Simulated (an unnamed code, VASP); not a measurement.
**Two plane-wave programs on Ti14CuN16**

```
CELL_PARAMETERS angstrom
-4.24659 4.24659 4.24659
4.24659 -4.24659 4.24659
4.24659 4.24659 -4.24659
ATOMIC_POSITIONS crystal
Cu 0.12237 0.24585 0.12291
Ti 0.98699 0.24586 0.74343
Ti 0.00808 0.50355 0.49543
Ti 0.00337 0.74589 0.24284
Ti 0.23708 0.98800 0.75103
Ti 0.25846 0.24586 0.50263
Ti 0.24214 0.74583 0.00401
Ti 0.48984 0.97972 0.49048
Ti 0.50208 0.24586 0.25918
Ti 0.49493 0.50371 0.00889
Ti 0.50335 0.74583 0.74282
Ti 0.75039 0.98816 0.23773
Ti 0.74292 0.24586 0.98764
Ti 0.75598 0.51200 0.75662
Ti 0.74218 0.74589 0.50404
N 0.99777 0.99561 0.49845
N 0.97599 0.24586 0.27161
N 0.99384 0.49693 0.99450
N 0.99732 0.73892 0.74191
N 0.25170 0.99461 0.25236
N 0.27092 0.24586 0.97664
N 0.24802 0.49611 0.74870
N 0.24813 0.75268 0.50482
N 0.49785 0.99561 0.99845
N 0.49966 0.24586 0.74661
N 0.50295 0.49711 0.50361
N 0.50427 0.75280 0.24885
N 0.74277 0.99479 0.74342
N 0.74598 0.24586 0.50030
N 0.74810 0.49611 0.24870
N 0.74131 0.73904 0.99799
```

Alike in both runs: task single point; functional LDA; k mesh 3 × 3 × 3; occupations methfessel-paxton of order 1, width 0.1 eV; no spin polarisation.

|  | VASP | unnamed code |
| --- | --- | --- |
| version | VASP 6.6.1 | unnamed code |
| potentials or method | VASP PAW LDA potentials, release 64 (Cu, Ti_sv, N) | plane-wave PAW DFT |
| plane-wave cutoff (eV) | 520 | 420 |
| valence electrons in the cell | 259 | 267 |

|  | VASP | unnamed code | unnamed code less VASP |
| --- | --- | --- | --- |
| rms of the force components (eV/Å) | 0.060 | 0.071 | +0.0111 |

The unnamed code warns that its potentials were made for another functional, while VASP's fit it. LDA's correlation is that of Perdew and Zunger in VASP and of Perdew and Wang (1992) in the unnamed code. Atom by atom the forces differ by 0.015 eV/Å (rms over components). VASP's potentials hold 259 valence electrons a cell and the unnamed code's 267, so a difference there can come from the potentials and not from the codes. The unnamed code's warnings: near symmetry operation missed by atoms.

Run times:

- unnamed code: 8.7 s of wall time on 8 threads of an Intel Xeon 6975P-C (Granite Rapids), started by `dft run input.yaml --threads 8 --pin off --max-ram 18841MiB --backend cpu --events-out ev --progress --plain --runs-dir out`.

Each time is that of a single run on a host shared with other jobs, which can slow it. A time includes anything else that the run computed. The unnamed code was a development build. These times show the scale of the cost.
